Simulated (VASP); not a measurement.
# Si48H20CO in VASP: further runs, part 2 of 2

VASP 6.6.1.

### 4 Single point, PBE+D3(BJ)

File INCAR:

```
SYSTEM = Si48H20CO
ALGO     = Normal         ! electronic algorithm
DIPOL    = 0.5 0.5 0.267
EDIFF    = 1E-6           ! SCF threshold, eV
ENCUT    = 520            ! plane-wave cutoff, eV
GGA      = PE             ! functional
GGA_COMPAT= .False.      
IDIPOL   = 3            
ISIF     = 2              ! what is computed and relaxed
ISMEAR   = 0              ! smearing method
IVDW     = 12             ! dispersion correction
LASPH    = .True.         ! aspherical terms in the spheres
LCHARG   = .False.        ! write CHGCAR
LDIPOL   = .True.       
LREAL    = Auto         
LWAVE    = .False.        ! write WAVECAR
NBANDS   = 152            ! bands
NELM     = 120            ! most SCF steps
NELMDL   = -8           
PREC     = Accurate       ! precision mode
SIGMA    = 0.03           ! smearing width, eV
```

File KPOINTS:

```
k-points
0
Gamma
  1 1 1
  0 0 0
```

File POSCAR:

```
Si48H20CO
1.0
    7.6805938572      7.6805938572      0.0000000000
   -7.6805938572      7.6805938572      0.0000000000
    0.0000000000      0.0000000000     23.4276500000
Si H O C
48 20 1 1
Direct
    0.6993574500      0.2990808300      0.4070389500
    0.8206135900      0.6805249700      0.4101049600
    0.0614597600      0.9436015300      0.4093710500
    0.3060074600      0.1928100100      0.4307107800
    0.9677224400      0.5368993900      0.4406285100
    0.2135296700      0.7853558000      0.4250596200
    0.4626214600      0.0337258400      0.4440731000
    0.5515298300      0.4461575700      0.4183311900
    0.8808611400      0.3904310200      0.3768673100
    0.8779848400      0.8730937100      0.3744705700
    0.1360007600      0.1267530200      0.3754589000
    0.3762614000      0.3640561500      0.3771295400
    0.1147811300      0.6244296200      0.3770510300
    0.3752551400      0.8889287300      0.3789364300
    0.6065832600      0.1181367400      0.3783432900
    0.6276681000      0.6207565200      0.3752603100
    0.0013514900      0.2525436000      0.3226046700
    0.0056453900      0.7484227800      0.3127246200
    0.2511745000     -0.0034041000      0.3141527900
    0.4993097900      0.2490702800      0.3147548100
    0.2490365400      0.4980675300      0.3239536500
    0.4982251100      0.7546193100      0.3235951800
    0.7448958600      0.0017444300      0.3222564900
    0.7515772600      0.4984952700      0.3131338600
    0.8736892500      0.1264807000      0.2644536000
    0.8769296600      0.6251889700      0.2572673200
    0.1254351000      0.8768720700      0.2568103500
    0.3749268500      0.1235583200      0.2577804700
    0.1266238100      0.3747816700      0.2628218600
    0.3745659500      0.6254883600      0.2650854600
    0.6250544500      0.8737146100      0.2628092600
    0.6223678000      0.3750434600      0.2582939800
    0.7503986700      0.2494895600      0.2029909600
    0.7491509300      0.7510178200      0.2022917800
   -0.0030936100      0.0032649300      0.2028307900
    0.2492954300      0.2506424800      0.2023526900
    0.0028053200      0.4979401300      0.2021090800
    0.2519198000      0.7481340800      0.2027780400
    0.5016003700     -0.0023300300      0.2021859300
    0.4971296500      0.5027176000      0.2031007400
    0.8750000000      0.3750000000      0.1455075500
    0.8750000000      0.8750000000      0.1455075500
    0.1250000000      0.1250000000      0.1455075500
    0.3750000000      0.3750000000      0.1455075500
    0.1250000000      0.6250000000      0.1455075500
    0.3750000000      0.8750000000      0.1455075500
    0.6250000000      0.1250000000      0.1455075500
    0.6250000000      0.6250000000      0.1455075500
    0.9516281900      0.2983718100      0.1067115100
    0.7983718100      0.4516281900      0.1067115100
    0.9516281900      0.7983718100      0.1067115100
    0.7983718100      0.9516281900      0.1067115100
    0.2016281900      0.0483718100      0.1067115100
    0.0483718100      0.2016281900      0.1067115100
    0.4516281900      0.2983718100      0.1067115100
    0.2983718100      0.4516281900      0.1067115100
    0.2016281900      0.5483718100      0.1067115100
    0.0483718100      0.7016281900      0.1067115100
    0.4516281900      0.7983718100      0.1067115100
    0.2983718100      0.9516281900      0.1067115100
    0.7016281900      0.0483718100      0.1067115100
    0.5483718100      0.2016281900      0.1067115100
    0.7016281900      0.5483718100      0.1067115100
    0.5483718100      0.7016281900      0.1067115100
    0.2634188600      0.7847481500      0.5775908200
    0.3419282000      0.8857581800      0.5291088700
    0.1795307100      0.9015677600      0.5400501500
    0.2573877200      0.2356298400      0.4875038400
    0.2324447800      0.7463547300      0.4931521600
    0.2558182900      0.8347489300      0.5370482100
```

On the command line:

```sh
> cat potpaw_PBE.64/Si/POTCAR potpaw_PBE.64/H/POTCAR potpaw_PBE.64/O/POTCAR potpaw_PBE.64/C/POTCAR > POTCAR
> mpirun -np 1 vasp_gam > vasp.out
```

It took 38 min on 1 thread of Oxide Virtual Turin-like, shared host; peak memory 2 GiB.

The run converged. Its results:

* Free energy: -344.7609 eV
* Largest force: 0.325 eV/Å
* Dispersion energy per atom: -0.183 eV

Forces on the atoms (eV/Å):
```
Si  -0.003  0.001  0.001
Si  -0.008 -0.002 -0.007
Si  -0.001 -0.001 -0.003
Si  -0.011  0.002  0.000
Si   0.003  0.001 -0.005
Si   0.000 -0.023 -0.057
Si   0.000  0.000 -0.005
Si  -0.001  0.001 -0.011
Si   0.000 -0.003 -0.003
Si   0.004  0.000 -0.005
Si   0.005  0.000 -0.004
Si   0.003  0.002  0.000
Si  -0.002  0.002 -0.005
Si  -0.001 -0.001 -0.001
Si  -0.002  0.001 -0.001
Si   0.003  0.002  0.003
Si   0.000  0.000  0.001
Si  -0.002  0.000  0.001
Si  -0.006 -0.002  0.001
Si   0.001 -0.003 -0.002
Si   0.001 -0.003  0.002
Si   0.001  0.001  0.000
Si   0.000 -0.001  0.002
Si   0.001 -0.002  0.000
Si  -0.003  0.001  0.000
Si   0.001  0.000  0.000
Si   0.001  0.000  0.003
Si   0.002 -0.001  0.000
Si   0.001  0.002 -0.002
Si   0.000  0.000 -0.002
Si   0.002 -0.001 -0.002
Si   0.002  0.000  0.000
Si   0.001  0.000  0.001
Si   0.000  0.000  0.002
Si   0.002 -0.001  0.000
Si   0.000 -0.001  0.001
Si   0.000  0.000  0.000
Si   0.000  0.000 -0.001
Si  -0.001 -0.001 -0.001
Si   0.001 -0.001 -0.002
Si   0.209 -0.015 -0.039
Si  -0.263  0.022 -0.069
Si  -0.269  0.006 -0.074
Si  -0.233  0.021 -0.046
Si   0.272  0.062 -0.130
Si   0.292 -0.051 -0.132
Si   0.218  0.002 -0.048
Si  -0.219 -0.040 -0.030
H   -0.271 -0.023  0.011
H    0.258  0.007  0.071
H   -0.253  0.031  0.084
H    0.265 -0.005  0.003
H   -0.257 -0.037  0.080
H    0.276  0.010 -0.001
H   -0.257  0.034  0.073
H    0.291 -0.024  0.007
H   -0.295  0.029 -0.007
H    0.259  0.006  0.072
H   -0.292 -0.020 -0.015
H    0.260 -0.009  0.074
H   -0.265  0.012  0.000
H    0.259 -0.003  0.071
H   -0.255 -0.027  0.078
H    0.280  0.022  0.018
H   -0.001 -0.006  0.006
H   -0.001 -0.001 -0.009
H   -0.002 -0.003  0.000
H    0.006  0.000 -0.009
O    0.021 -0.033 -0.047
C   -0.026  0.062  0.109
```

Levels at points of the mesh, in eV from the Fermi level:
```
           k point  band 107  band 108  band 109  band 110  band 111  band 112  band 113  band 114  band 115  band 116
(0.00, 0.00, 0.00)     -0.83     -0.68     -0.54     -0.26     -0.16      0.32      0.46      0.88      0.96      0.98
```

Caveat: the k points lie up to 0.58 Å⁻¹ apart.

### 5 Summary

```csv
level,dipole correction,largest force (eV/Å)
revPBE+D3(BJ),no,0.32
PBE+D4,no,0.32
PBE+D3(BJ),yes,0.32
```

Alike in all rows: task single point; potentials or basis VASP PAW PBE potentials, release 64 (Si, H, O, C); no spin polarisation; cell as given; k mesh 1 × 1 × 1; cutoff (eV) 520; smearing gaussian 0.03 eV.

Caveats: all runs use coarse meshes; there is no dipole correction, which matters where the two faces differ (at least some runs); the PAW data sets were made with another functional, which shifts forces and pressure a little (at least some runs).

Absolute energies hang on the potentials; compare differences alone.
